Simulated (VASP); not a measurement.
Wanted: the native input for a VASP 6.6.1 run.

```yaml
Task: single point
Functional: PBE
Dispersion: D3(BJ)
Potentials_or_basis: VASP PAW PBE potentials, release 64 (Ti_sv, O)
Cutoff: 520 eV
k_mesh: 12 × 12 × 1
Occupations: gaussian, width 0.02 eV
Spin: no spin polarisation
Dipole_correction: yes
Further_INCAR_settings: ALGO = Normal; EDIFF = 1e-06; NBANDS = 19; NELMDL = -8
```

The structure of TiO2 lies in POSCAR:

```
TiO2
1.0
    2.8120000000      0.0000000000      0.0000000000
   -1.4060000000      2.4352634354      0.0000000000
    0.0000000000      0.0000000000     32.0000000000
Ti O
1 2
Direct
    0.0000000000      0.0000000000      0.5000000000
    0.3333333333      0.6666666667      0.5361406250
    0.3333333333      0.6666666667      0.4638593750
```

One way to write it, as run:

INCAR

```
  PREC = Accurate
  ENCUT = 520
  EDIFF = 1E-6
  ISMEAR = 0
  SIGMA = 0.02
  LREAL = False
  LASPH = True
  NELM = 120
  ALGO = Normal
  ISIF = 2
  LWAVE = False
  LCHARG = False
  LDIPOL = True
  IDIPOL = 3
  DIPOL = 0.5 0.5 0.500
  GGA = PE
  IVDW = 12
  NBANDS = 19
  GGA_COMPAT = False
  NELMDL = -8
```

KPOINTS

```
regular mesh
0
Gamma
  12 12 1
```

Potentials or basis: VASP PAW PBE potentials, release 64 (Ti_sv, O).

Command:

```bash
$ cat potpaw_PBE.64/Ti_sv/POTCAR potpaw_PBE.64/O/POTCAR > POTCAR
$ mpirun -np 1 vasp_std > vasp.out
```

It gave:

```json
{"Largest force": "0.532 eV/Å", "Band gap on the k mesh": "1.40 eV (least direct gap 1.53 eV)", "Dispersion energy per atom": "-0.150 eV"}
```

It used 140 s of CPU time on 1 thread of Intel Xeon 8481C, on a shared host.
